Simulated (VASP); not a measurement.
# Sn3GeO8 (Pmm2) in VASP: single point with r2SCAN

Aim: the single point of Sn3GeO8 with r2SCAN.

Everything below comes from runs of VASP 6.6.1. Logs are shortened: lines on timing, memory, paths and dates and some standing lists are left out, and cuts for length are marked.

### 1 The cell of the first run

The structure is orthorhombic, space group Pmm2 (No. 25). The conventional cell has a = 3.736 Å, b = 6.474 Å, c = 5.616 Å, α = 90.00°, β = 90.00°, γ = 90.00°. Within 2.7 Å of Sn (site symmetry mm2) lie 8 O at 1.97 to 2.69 Å. Within 2.6 Å of Sn (site symmetry m) lie 6 O at 1.93 to 2.35 Å. O (site symmetry m) has 1 Ge at 1.79 Å and 1 Sn at 1.97 Å within 2.4 Å. O (site symmetry mm2) has 4 Sn at 2.00 to 2.69 Å and 6 O at 2.76 to 2.86 Å within 2.9 Å. Within 2.9 Å of O (site symmetry mm2) lie 4 Sn at 2.08 to 2.29 Å and 6 O at 2.63 to 2.86 Å. Within 2.7 Å of O (site symmetry m) lie 3 Sn at 2.04 to 2.40 Å and 1 Ge at 2.20 Å and 5 O at 2.59 to 2.63 Å. Within 2.9 Å of O (site symmetry mm2) lie 2 Sn at 1.93 Å and 6 O at 2.64 to 2.83 Å and 2 Ge at 2.87 Å. O (site symmetry mm2) has 2 Ge at 1.98 Å and 2 Sn at 2.35 Å and 4 O at 2.60 Å within 2.6 Å.

### 2 Single point, r2SCAN

The input, POSCAR:

```
Sn3GeO8
1.0
    3.7360237367      0.0000000000      0.0000000000
    0.0000000000      6.4738188441      0.0000000000
    0.0000000000      0.0000000000      5.6158337491
Sn O Ge
3 8 1
Direct
    0.5000000000      0.0000000000      0.5134485893
    0.0000000000      0.7473703585     -0.0362653647
    0.0000000000      0.2526296415     -0.0362653647
    0.5000000000      0.7262948839      0.3585840268
    0.0000000000      0.0000000000      0.1686007628
    0.0000000000      0.0000000000      0.6778623827
    0.5000000000      0.7409604904      0.8201313468
    0.5000000000      0.2737051161      0.3585840268
    0.0000000000      0.5000000000      0.1540603676
    0.0000000000      0.5000000000      0.6581345063
    0.5000000000      0.2590395096      0.8201313468
    0.5000000000      0.5000000000      0.5429933738
```

The input, INCAR.step1:

```
PREC     = Accurate       # precision mode
ENCUT    = 660            # plane-wave cutoff, eV
ISMEAR   = 0              # smearing method
SIGMA    = 0.01           # smearing width, eV
LREAL    = F              # projectors in reciprocal space
LASPH    = T              # aspherical terms in the spheres
NELM     = 120            # most SCF steps
NBANDS   = 64             # bands
GGA      = PE             # functional
ALGO     = Normal         # electronic algorithm
EDIFF    = 1E-5           # SCF threshold, eV
LWAVE    = T              # write WAVECAR
LCHARG   = F              # write CHGCAR
GGA_COMPAT= F
```

The input, INCAR.step2:

```
PREC     = Accurate       # precision mode
ENCUT    = 660            # plane-wave cutoff, eV
EDIFF    = 1E-6           # SCF threshold, eV
ISMEAR   = 0              # smearing method
SIGMA    = 0.01           # smearing width, eV
LREAL    = F              # projectors in reciprocal space
LASPH    = T              # aspherical terms in the spheres
NELM     = 120            # most SCF steps
ALGO     = Normal         # electronic algorithm
ISIF     = 2              # what is computed and relaxed
LWAVE    = F              # write WAVECAR
LCHARG   = F              # write CHGCAR
METAGGA  = R2SCAN         # meta-GGA
LMIXTAU  = T            
NBANDS   = 64             # bands
ISTART   = 1            
GGA_COMPAT= F
```

The input, KPOINTS:

```
Automatic mesh
0
Gamma
  8 4 4
```

Potentials or basis: VASP PAW PBE potentials, release 64 (Sn_d, O, Ge_d).

Run with:

```console
> cat potpaw_PBE.64/Sn_d/POTCAR potpaw_PBE.64/O/POTCAR potpaw_PBE.64/Ge_d/POTCAR > POTCAR
> cp INCAR.step1 INCAR
> mpirun -np 1 vasp_std > vasp.out
> cp INCAR.step2 INCAR
> mpirun -np 1 vasp_std > vasp.out
```

OUTCAR:

```text
PREC = Accurate
   ENCUT = 660
   EDIFF = 1E-6
   ISMEAR = 0
   LREAL = F
   LASPH = T
   NELM = 120
   ISIF = 2
   METAGGA = R2SCAN
   ISTART = 1

 ion  position               nearest neighbor table
   1  0.500  0.000  0.513-   4 1.97   8 1.97   6 2.08   6 2.08  11 2.40   7 2.40   5 2.69   5 2.69
                            12 3.24  12 3.24   2 3.54   3 3.54   2 3.54   3 3.54
   2  0.000  0.747  0.964-   9 1.93   5 2.00   7 2.04   7 2.04   6 2.29  10 2.35   3 3.20   3 3.27
                             1 3.54   1 3.54
   3  0.000  0.253  0.964-   9 1.93   5 2.00  11 2.04  11 2.04   6 2.29  10 2.35   2 3.20   2 3.27
                             1 3.54   1 3.54
   4  0.500  0.726  0.359-  12 1.79   1 1.97
   5  0.000  0.000  0.169-   2 2.00   3 2.00   1 2.69   1 2.69
   6  0.000  0.000  0.678-   1 2.08   1 2.08   3 2.29   2 2.29
   7  0.500  0.741  0.820-   2 2.04   2 2.04  12 2.20   1 2.40
   8  0.500  0.274  0.359-  12 1.79   1 1.97
   9  0.000  0.500  0.154-   2 1.93   3 1.93
  10  0.000  0.500  0.658-  12 1.98  12 1.98   2 2.35   3 2.35
  11  0.500  0.259  0.820-   3 2.04   3 2.04  12 2.20   1 2.40
  12  0.500  0.500  0.543-   4 1.79   8 1.79  10 1.98  10 1.98  11 2.20   7 2.20   1 3.24   1 3.24

  LATTYP: Found a simple orthorhombic cell.
 ALAT       =     3.7360237367
 B/A-ratio  =     1.5031579414
 C/A-ratio  =     1.7328098803

  Lattice vectors:

 A1 = (  -3.7360237367,   0.0000000000,   0.0000000000)
 A2 = (   0.0000000000,   0.0000000000,   5.6158337491)
 A3 = (   0.0000000000,   6.4738188441,   0.0000000000)

Analysis of symmetry for initial positions (statically):
=====================================================================
 Subroutine PRICEL returns:
 Original cell was already a primitive cell.

 Routine SETGRP: Setting up the symmetry group for a
 simple orthorhombic supercell.

 Subroutine GETGRP returns: Found  4 space group operations
 (whereof  4 operations were pure point group operations)
 out of a pool of  8 trial point group operations.

The static configuration has the point symmetry C_2v.

Analysis of symmetry for dynamics (positions and initial velocities):
=====================================================================
 Subroutine PRICEL returns:
 Original cell was already a primitive cell.

 Routine SETGRP: Setting up the symmetry group for a
 simple orthorhombic supercell.

 Subroutine GETGRP returns: Found  4 space group operations
 (whereof  4 operations were pure point group operations)
 out of a pool of  8 trial point group operations.

The dynamic configuration has the point symmetry C_2v.

 Subroutine INISYM returns: Found  4 space group operations
 (whereof  4 operations are pure point group operations),
 and found     1 'primitive' translations

----------------------------------------------------------------------------------------

                                     Primitive cell

  volume of cell :     135.8265

  direct lattice vectors                    reciprocal lattice vectors
     3.736023737  0.000000000  0.000000000     0.267664252  0.000000000  0.000000000
     0.000000000  6.473818844  0.000000000     0.000000000  0.154468332  0.000000000
     0.000000000  0.000000000  5.615833749     0.000000000  0.000000000  0.178067949

  length of vectors
     3.736023737  6.473818844  5.615833749     0.267664252  0.154468332  0.178067949

  position of ions in fractional coordinates (direct lattice)
     0.500000000  0.000000000  0.513448589
     0.000000000  0.747370358  0.963734635
     0.000000000  0.252629642  0.963734635
     0.500000000  0.726294884  0.358584027
     0.000000000  0.000000000  0.168600763
     0.000000000  0.000000000  0.677862383
     0.500000000  0.740960490  0.820131347
     0.500000000  0.273705116  0.358584027
     0.000000000  0.500000000  0.154060368
     0.000000000  0.500000000  0.658134506
     0.500000000  0.259039510  0.820131347
     0.500000000  0.500000000  0.542993374

  ion indices of the primitive-cell ions
   primitive index   ion index
                 1           1
                 2           2
                 3           3
                 4           4
                 5           5
                 6           6
                 7           7
                 8           8
                 9           9
                10          10
                11          11
                12          12

----------------------------------------------------------------------------------------

 KPOINTS: Automatic mesh

Automatic generation of k-mesh.
 Grid dimensions read from file:
 generate k-points for:    8    4    4

 Generating k-lattice:

  Cartesian coordinates                     Fractional coordinates (reciprocal lattice)
     0.033458032  0.000000000  0.000000000     0.125000000  0.000000000  0.000000000
     0.000000000  0.038617083  0.000000000     0.000000000  0.250000000  0.000000000
     0.000000000  0.000000000  0.044516987     0.000000000  0.000000000  0.250000000

  Length of vectors
     0.033458032  0.038617083  0.044516987

  Shift w.r.t. Gamma in fractional coordinates (k-lattice)
     0.000000000  0.000000000  0.000000000

 Subroutine IBZKPT returns following result:
 ===========================================

 Found     45 irreducible k-points:

 Following reciprocal coordinates:
            Coordinates               Weight
  0.000000  0.000000  0.000000      1.000000
  0.125000  0.000000  0.000000      2.000000
  0.250000  0.000000  0.000000      2.000000
  0.375000  0.000000  0.000000      2.000000
  0.500000  0.000000  0.000000      1.000000
  0.000000  0.250000  0.000000      2.000000
[... 16 lines left out ...]
  0.250000  0.250000  0.250000      8.000000
  0.375000  0.250000  0.250000      8.000000
 [... further k-points ...]
   k-points           NKPTS =     45   k-points in BZ     NKDIM =     45   number of bands    NBANDS=     64
   number of dos      NEDOS =    301   number of ions     NIONS =     12
   total plane-waves  NPLWV =  82944
   dimension x,y,z NGX =    32 NGY =   54 NGZ =   48
   dimension x,y,z NGXF=    64 NGYF=  108 NGZF=   96
   ions per type =               3   8   1
   NGX,Y,Z   is equivalent  to a cutoff of  14.24, 13.87, 14.21 a.u.
   NGXF,Y,Z  is equivalent  to a cutoff of  28.48, 27.73, 28.42 a.u.
 SYSTEM =  unknown system
   PREC   = accura    normal or accurate (medium, high low for compatibility)
   ISTART =      1    job   : 0-new  1-cont  2-samecut
   ICHARG =      0    charge: 1-file 2-atom 10-const
   ISPIN  =      1    spin polarized calculation?
   LNONCOLLINEAR =      F non collinear calculations
   LSORBIT =      F    spin-orbit coupling
   LASPH  =      T    aspherical Exc in radial PAW
   ENCUT  =  660.0 eV  48.51 Ry    6.96 a.u.   7.83 13.56 11.76*2*pi/ulx,y,z
   NELM   =    120;   NELMIN=  2; NELMDL=  0     # of ELM steps
   EDIFF  = 0.1E-05   stopping-criterion for ELM
   LREAL  =      F    real-space projection
   EDIFFG = 0.1E-04   stopping-criterion for IOM
   NSW    =      0    number of steps for IOM
   IBRION =     -1    ionic relax: 0-MD 1-quasi-New 2-CG
   NFREE  =      0    steps in history (QN), initial steepest desc. (CG)
   ISIF   =      2    stress and relaxation
   ISYM   =      2    0-nonsym 1-usesym 2-fastsym
   POTIM  = 0.5000    time-step for ionic-motion
   TEBEG  =    0.0;   TEEND  =   0.0 temperature during run
   PSTRESS=    0.0 pullay stress
   NELECT =     104.0000    total number of electrons
   NUPDOWN=      -1.0000    fix difference up-down
   EMIN   =  10.00;   EMAX   =-10.00  energy-range for DOS
   EFERMI =   0.00;   METHOD = LEGACY
   ISMEAR =     0;   SIGMA  =   0.01  broadening in eV -4-tet -1-fermi 0-gaus
   EFERMI_NEDOS =   21; number of points for ismear=-14 and -15
   IALGO  =     38    algorithm
   IMIX   =      4    mixing-type and parameters
     AMIX     =   0.40;   BMIX     =  1.00
     AMIX_MAG =   1.60;   BMIX_MAG =  1.00
  volume/ion in A,a.u.               =      11.32        76.38
  Fermi-wavevector in a.u.,A,eV,Ry     =   1.497699  2.830240 30.519250  2.243102
  Thomas-Fermi vector in A             =   2.609553
   LORBIT       =      0    0 simple, 1 ext, 2 COOP (PROOUT), +10 PAW based schemes
   METAGGA = R2SCAN    functional components
   LHFCALC =     F    Hartree Fock is set to
   AEXX    =    0.0000 exact exchange contribution
   IVDW    =     0    specifies the selected vdW correction
   LEPSILON=     F    determine dielectric tensor
   LRPA    =     F    only Hartree local field effects (RPA)
 non-spin polarized calculation
 Gauss-broadening in eV      SIGMA  =   0.01
  energy-cutoff  :      660.00
  volume of cell :      135.83
 maximum number of plane-waves:      5268
 NGX is ok and might be reduce to    32
   NGX = 15   NGY = 27   NGZ = 23

 number of electron     104.0000014 magnetization

 Free energy of the ion-electron system (eV)
  ---------------------------------------------------
  ext. energy  EPLUGINS =         0.00000000
  ---------------------------------------------------
  free energy    TOTEN  =      -155.48034599 eV

  energy without entropy =     -155.48034599  energy(sigma->0) =     -155.48034599

 E-fermi :   5.9408     XC(G=0): -12.3130

 val. band max:        5.8417933410   @ k =   0.1250   0.0000   0.5000
 cond. band min:       7.3256308374   @ k =   0.0000   0.0000   0.0000
 fundamental gap:      1.4838374964
 Fermi energy:         5.9408331419

 k-point     1 :       0.0000    0.0000    0.0000
  band No.  band energies     occupation
      1     -18.9727      2.00000
      2     -18.9528      2.00000
      3     -18.7929      2.00000
      4     -18.7614      2.00000
      5     -18.6759      2.00000
      6     -16.0718      2.00000
[... 56 lines left out ...]
     63      16.7557      0.00000
     64      16.7859      0.00000

 k-point     2 :       0.1250    0.0000    0.0000
  band No.  band energies     occupation
      1     -18.9726      2.00000
      2     -18.9432      2.00000
      3     -18.7961      2.00000
      4     -18.7612      2.00000
      5     -18.6768      2.00000
      6     -16.0476      2.00000
[... 1530 lines left out ...]
     63      16.5334      0.00000
     64      17.1728      0.00000

 [... further k-points ...]

------------------------ aborting loop because EDIFF is reached ----------------------------------------

  FORCE on cell =-STRESS in cart. coord.  units (eV):
  Direction    XX          YY          ZZ          XY          YZ          ZX
  --------------------------------------------------------------------------------------
  -------------------------------------------------------------------------------------
  Total        0.6505099      1.2777704      0.5025684      0.0000000      0.0000000      0.0000000
  in kB        7.6732630     15.0722818      5.9281794      0.0000000      0.0000000      0.0000000
  external PRESSURE =       9.5579081 kB  Pullay stress =       0.0000000 kB

 VOLUME and BASIS-vectors are now :
 -----------------------------------------------------------------------------
  energy-cutoff  :      660.00
  volume of cell :      135.83
      direct lattice vectors                 reciprocal lattice vectors
     3.736023737  0.000000000  0.000000000     0.267664252  0.000000000  0.000000000
     0.000000000  6.473818844  0.000000000     0.000000000  0.154468332  0.000000000
     0.000000000  0.000000000  5.615833749     0.000000000  0.000000000  0.178067949

 POSITION                                       TOTAL-FORCE (eV/Angst)
 -----------------------------------------------------------------------------------
      1.86801      0.00000      2.88344        -0.000000      0.000000     -0.024614
      0.00000      4.83834      5.41217        -0.000000      0.012309      0.013588
      0.00000      1.63548      5.41217        -0.000000     -0.012309      0.013588
      1.86801      4.70190      2.01375        -0.000000      0.013897     -0.094118
      0.00000      0.00000      0.94683        -0.000000      0.000000      0.081862
      0.00000      0.00000      3.80676        -0.000000      0.000000      0.027466
      1.86801      4.79684      4.60572         0.000000     -0.004391     -0.046012
      1.86801      1.77192      2.01375        -0.000000     -0.013897     -0.094118
      0.00000      3.23691      0.86518        -0.000000      0.000000      0.134408
      0.00000      3.23691      3.69597        -0.000000      0.000000     -0.003649
      1.86801      1.67697      4.60572         0.000000      0.004391     -0.046012
      1.86801      3.23691      3.04936        -0.000000      0.000000      0.037612
 -----------------------------------------------------------------------------------
    total drift:                                0.000000      0.000000     -0.007166

  FREE ENERGIE OF THE ION-ELECTRON SYSTEM (eV)
  ---------------------------------------------------
  free  energy   TOTEN  =      -155.4803459914 eV

  energy  without entropy=     -155.4803459914  energy(sigma->0) =     -155.48034599
```

It took 54 min on 1 thread of Intel Xeon 8259CL, shared host; peak memory 0.61 GiB.

What came out:

```yaml
Free_energy: -155.4803 eV
Pressure: 1.0 GPa
Largest_force: 0.134 eV/Å
Band_gap_on_the_k_mesh: 1.48 eV (least direct gap 1.57 eV)
```

Forces on the atoms (eV/Å):
```
Sn   0.000  0.000 -0.025
Sn   0.000  0.012  0.014
Sn   0.000 -0.012  0.014
O    0.000  0.014 -0.094
O    0.000  0.000  0.082
O    0.000  0.000  0.027
O    0.000 -0.004 -0.046
O    0.000 -0.014 -0.094
O    0.000  0.000  0.134
O    0.000  0.000 -0.004
O    0.000  0.004 -0.046
Ge   0.000  0.000  0.038
```

Stress tensor (GPa, compression positive):
```
0.77 0.00 0.00
0.00 1.51 0.00
0.00 0.00 0.59
```

Caveat: the PAW data sets were made with another functional, which shifts forces and pressure a little; spin-orbit coupling is left out, which moves the levels of the heavy elements.
